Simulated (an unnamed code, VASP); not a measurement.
One calculation of AlN, two programs

```
CELL_PARAMETERS angstrom
-1.65675 2.86957 0.00000
0.00000 0.00000 4.18746
4.97025 2.86957 0.00000
ATOMIC_POSITIONS crystal
Al 0.61781 0.75000 0.18059
Al 0.00000 0.75000 0.66667
Al 0.00000 0.25000 0.33333
Al 0.50000 0.25000 0.83333
N 0.50000 0.25000 0.16667
N 0.00000 0.25000 0.66667
N 0.00000 0.75000 0.33333
N 0.50000 0.75000 0.83333
```

Alike in both runs: task single point; functional PBE; k mesh 8 × 6 × 4; occupations gaussian, width 0.05 eV; no spin polarisation.

|  | VASP | unnamed code |
| --- | --- | --- |
| version | VASP 6.6.1 | unnamed code |
| potentials or method | VASP PAW PBE potentials, release 64 (Al, N) | scalar-relativistic, plane waves, PAW |
| plane-wave cutoff (eV) | 520 | 420 |
| valence electrons in the cell | 32 | 32 |

|  | VASP | unnamed code | unnamed code less VASP |
| --- | --- | --- | --- |
| gap on the k mesh at the Fermi level (eV) | 3.14 | 3.13 | -0.011 |
| least direct gap on the mesh (eV) | 3.14 | 3.13 | -0.011 |
| pressure (GPa) | 8.5 | 8.7 | +0.13 |
| traceless stress, the component that is largest in VASP (GPa) | 20.15 | 20.10 | -0.042 |
| rms of the force components (eV/Å) | 3.489 | 3.476 | -0.0131 |

Atom by atom the forces differ by 0.014 eV/Å (rms over components).

How long it took:

|  | VASP | unnamed code |
| --- | --- | --- |
| wall time | not given | 12 s |
| run on | 1 core | 2 threads |
| processor | Intel Xeon Platinum 8124M (Skylake/Cascade Lake) | Arm Neoverse N1 |
| launch command | `mpirun -np 1 vasp_std > vasp.out` | `dft run input.yaml --threads 2 --pin off --max-ram 4096MiB --backend cpu --events-out ev --progress --plain --runs-dir out` |

Each run was timed once on a shared host, so it is rough. A time includes anything else that the run computed. The unnamed code was a development build. These times show the scale of the cost.
